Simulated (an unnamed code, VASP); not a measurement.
Ta2N: VASP beside the unnamed code

```
Ta N
1.0
     3.19790    0.00000    0.00000
    -1.59895    2.76946    0.00000
     0.00000    0.00000    4.73960
Ta N
2 1
Direct
  0.66667 0.33333 0.74669
  0.33333 0.66667 0.25331
  0.00000 0.00000 0.00000
```

Alike in both runs: task single point; functional LDA; k mesh 18 × 18 × 10; occupations gaussian, width 0.15 eV; no spin polarisation.

|  | VASP | unnamed code |
| --- | --- | --- |
| version | VASP 6.6.1 | unnamed code |
| potentials or method | VASP PAW LDA potentials, release 64 (Ta_pv, N), cutoff 520 eV | scalar-relativistic, plane waves, PAW |
| valence electrons in the cell | 27 | 31 |

```csv
,VASP,unnamed code,unnamed code less VASP
gap on the k mesh at the Fermi level (eV),none,none,-
pressure (GPa),-19.0,-20.2,-1.16
"traceless stress, the component that is largest in VASP (GPa)",7.23,7.28,+0.050
rms of the force components (eV/Å),0.351,0.370,+0.0190
```

LDA's correlation is that of Perdew and Zunger in VASP and of Perdew and Wang (1992) in the unnamed code. Atom by atom the forces differ by 0.019 eV/Å (rms over components). A gap of «none» marks a metal or a gap that the smearing closes. VASP's potentials hold 27 valence electrons a cell and the unnamed code's 31, so a difference there can come from the potentials and not from the codes.

Spin-orbit coupling is off throughout.

How long it took:

- unnamed code: 15 s of wall time on 2 threads of an Arm Neoverse N1, started by `dft run input.yaml --threads 2 --pin off --max-ram 4096MiB --backend cpu --events-out ev --progress --plain --runs-dir out`.

Each time is that of a single run on a host shared with other jobs, which can slow it. A run may also have computed things that aren't shown. The unnamed code was a development build.
